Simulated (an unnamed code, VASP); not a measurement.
# Os in VASP and in the unnamed code

```
CELL_PARAMETERS angstrom
4.18996 0.00000 0.00000
-2.09498 3.62862 0.00000
0.00000 0.00000 4.85262
ATOMIC_POSITIONS crystal
Os 0.00000 0.00000 0.25000
Os 0.00000 0.00000 0.75000
Os 0.33333 0.66667 0.75000
Os 0.66667 0.33333 0.25000
```

Alike in both runs: functional r2SCAN; k mesh 12 × 12 × 10; occupations gaussian, width 0.1 eV; no spin polarisation.

The unnamed code relaxed the structure, and its values are those at the end. VASP's run is a single point on that final structure, the one shown.

|  | VASP | unnamed code |
| --- | --- | --- |
| version | VASP 6.6.1 | unnamed code |
| potentials or method | VASP PAW PBE potentials, release 64 (Os) | scalar-relativistic, plane waves, PAW |
| plane-wave cutoff (eV) | 520 | 500 |
| valence electrons in the cell | 32 | 64 |

|  | VASP | unnamed code | unnamed code less VASP |
| --- | --- | --- | --- |
| gap on the k mesh at the Fermi level (eV) | none | none | - |
| pressure (GPa) | -0.2 | 0.0 | +0.24 |

VASP's potentials were made for PBE, not for r2SCAN. A gap of «none» marks a metal or a gap that the smearing closes. With one functional, cell and mesh, what is left measures potentials, basis and numerics. VASP's potentials hold 32 valence electrons a cell and the unnamed code's 64, so a difference there can come from the potentials and not from the codes.

Spin-orbit coupling is off throughout.
